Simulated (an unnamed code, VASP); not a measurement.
## Two plane-wave programs on SnSe2

```
CELL_PARAMETERS angstrom
3.64800 0.00000 0.00000
-1.82400 3.15926 0.00000
0.00000 0.00000 6.98350
ATOMIC_POSITIONS crystal
Sn 0.00000 0.00000 0.00000
Se 0.33333 0.66667 0.26513
Se 0.66667 0.33333 0.73487
```

Alike in both runs: task single point; functional PBE; dispersion D3(BJ); k mesh 12 × 12 × 6; occupations gaussian, width 0.03 eV; no spin polarisation.

|  | VASP | unnamed code |
| --- | --- | --- |
| version | VASP 6.6.1 | unnamed code |
| potentials or method | VASP PAW PBE potentials, release 64 (Sn_d, Se) | scalar-relativistic, plane waves, PAW |
| plane-wave cutoff (eV) | 500 | 420 |
| valence electrons in the cell | 26 | 46 |

```csv
,VASP,unnamed code,unnamed code less VASP
gap on the k mesh at the Fermi level (eV),none,none,-
pressure (GPa),-2.4,-2.4,-0.05
"traceless stress, the component that is largest in VASP (GPa)",-9.66,-9.69,-0.032
rms of the force components (eV/Å),0.640,0.645,+0.0052
```

Atom by atom the forces differ by 0.005 eV/Å (rms over components). A gap of «none» marks a metal or a gap that the smearing closes. VASP's potentials hold 26 valence electrons a cell and the unnamed code's 46, so a difference there can come from the potentials and not from the codes.

Time and hardware:

- unnamed code: 5.2 s of wall time on 1 thread of an Intel Xeon 6975P-C (Granite Rapids), started by `dft run input.yaml --threads 1 --pin off --max-ram 2048MiB --backend cpu --events-out ev --progress --plain --runs-dir out`.

Each time is that of a single run on a shared host, so it is rough. A run may also have computed things that aren't shown. The unnamed code was a development build.
